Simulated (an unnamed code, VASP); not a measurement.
**HfC: VASP beside the unnamed code**

INCAR

```
SYSTEM = HfC
PREC = Accurate
ENCUT = 600
EDIFF = 1E-6
ISMEAR = -1
SIGMA = 0.08
LREAL = .FALSE.
LASPH = .TRUE.
NELM = 60
ALGO = Normal
ISIF = 3
LWAVE = .FALSE.
LCHARG = .FALSE.
GGA = PS
IBRION = 2
NSW = 60
EDIFFG = -0.005
```

File KPOINTS:

```
Automatic mesh
0
G
  17 17 17
  0 0 0
```

File POSCAR:

```
HfC
1.0
    0.0000000000      2.1586006647      2.1586006647
    2.1586006647      0.0000000000      2.1586006647
    2.1586006647      2.1586006647      0.0000000000
Hf C
1 1
Direct
    0.0000000000      0.0000000000      0.0000000000
    0.5000000000      0.5000000000      0.5000000000
```

Input for the unnamed code:

```yaml
crystal:
  lattice:
    - [0.0, 2.1586006647, 2.1586006647]
    - [2.1586006647, 0.0, 2.1586006647]
    - [2.1586006647, 2.1586006647, 0.0]
  atoms:
    - { symbol: Hf, position: [0.0, 0.0, 0.0] }
    - { symbol: C, position: [0.5, 0.5, 0.5] }
kpoints:
  mp_grid: { grid: [17, 17, 17] }
scf:
  occupations: { method: fermi_dirac, width: 0.08 }
hamiltonian:
  xc: pbesol
  pseudopotentials: { kind: paw }
output:
  forces: true
  stress: true
relax:
  f_tol: 0.005
  max_steps: 40
  cell: {}
```

Alike in both runs: task relaxation of cell and atoms; functional PBEsol; k mesh 17 × 17 × 17; occupations fermi-dirac, width 0.08 eV; no spin polarisation.

|  | VASP | unnamed code |
| --- | --- | --- |
| version | VASP 6.6.1 | unnamed code |
| potentials or method | VASP PAW PBE potentials, release 64 (Hf_pv, C) | PAW with the unnamed code's default frozen-core files, scalar-relativistic |
| plane-wave cutoff (eV) | 600 | 420 |
| valence electrons in the cell | 14 | 30 |

|  | VASP | unnamed code | unnamed code less VASP |
| --- | --- | --- | --- |
| relaxed volume (Å³/atom) | 12.21 | 12.22 | +0.013 |
| relaxed length of the cell vector where the two differ most in proportion (Å) | 3.256 | 3.258 | +0.0012 |

VASP's potentials were made for PBE, not for PBEsol. VASP's potentials hold 14 valence electrons a cell and the unnamed code's 30, so a difference there can come from the potentials and not from the codes.

Neither program's run includes spin-orbit coupling. Noted on VASP's run: the volume moved by over 15 %.

Cost of the runs:

|  | VASP | unnamed code |
| --- | --- | --- |
| wall time | not given | 22 s |
| run on | 1 core | 1 thread |
| processor | AMD EPYC 9R45 (Zen 5) | Intel Xeon Platinum 8488C (Sapphire Rapids) |
| launch command | `mpirun -np 1 vasp_std > vasp.out` | `dft run input.yaml --threads 1 --pin off --max-ram 2048MiB --backend cpu --events-out ev --progress --plain --runs-dir out` |

Each time is that of a single run on a host shared with other jobs, which can slow it. The unnamed code's time covers its whole relaxation, of 8 steps. The unnamed code was a development build.
